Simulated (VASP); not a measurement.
Runs of VASP 6.6.1 on BiN. The structure is that of space group P-6m2 (No. 187), or close to it. The cells are those of the table. 

```csv
task,cell,cutoff (eV),gap on the mesh (eV),pressure (GPa)
single point,"a = 3.489, b = 3.489, c = 3.233 Å, angles 90.0, 90.0, 120.0°, 2 atoms",520,none,1.4
relaxation of cell and atoms,"relaxed from a = 3.426, b = 3.426, c = 3.344 Å, angles 90.0, 90.0, 120.0°, 2 atoms",600,none,0.0
single point,"a = 3.489, b = 3.504, c = 3.265 Å, angles 90.0, 90.0, 120.4°, 2 atoms",520,none,0.0
single point,"a = 3.489, b = 3.489, c = 3.265 Å, angles 90.0, 90.0, 120.0°, 2 atoms",520,none,0.0
single point,"a = 3.619, b = 3.619, c = 3.338 Å, angles 90.0, 90.0, 120.0°, 2 atoms",520,none,(a)
```

Alike in all rows: level PBE; potentials or basis VASP PAW PBE potentials, release 64 (Bi_d, N); no spin polarisation; k mesh 12 × 12 × 10; smearing gaussian 0.05 eV.

Task: Estimate the missing entries.

Result: (a) -8.5.

Caveats: spin-orbit coupling is left out, which moves the levels of the heavy elements.

A k mesh can miss the band edges, and the runs leave out spin-orbit coupling on Bi.

A gap of «none» marks levels without a gap at the run's occupations.

Wall times with 2 atoms in the input: PBE single point (4 runs), 23 to 86 s each; PBE cell relaxation, 2 min. They ran on one MPI rank of Intel Xeon 6975P-C (Granite Rapids). Launch command: `mpirun -np 1 vasp_std > vasp.out`. The times give a sense of scale, and aren't a controlled comparison. The hosts were shared with other jobs, which can slow a run.
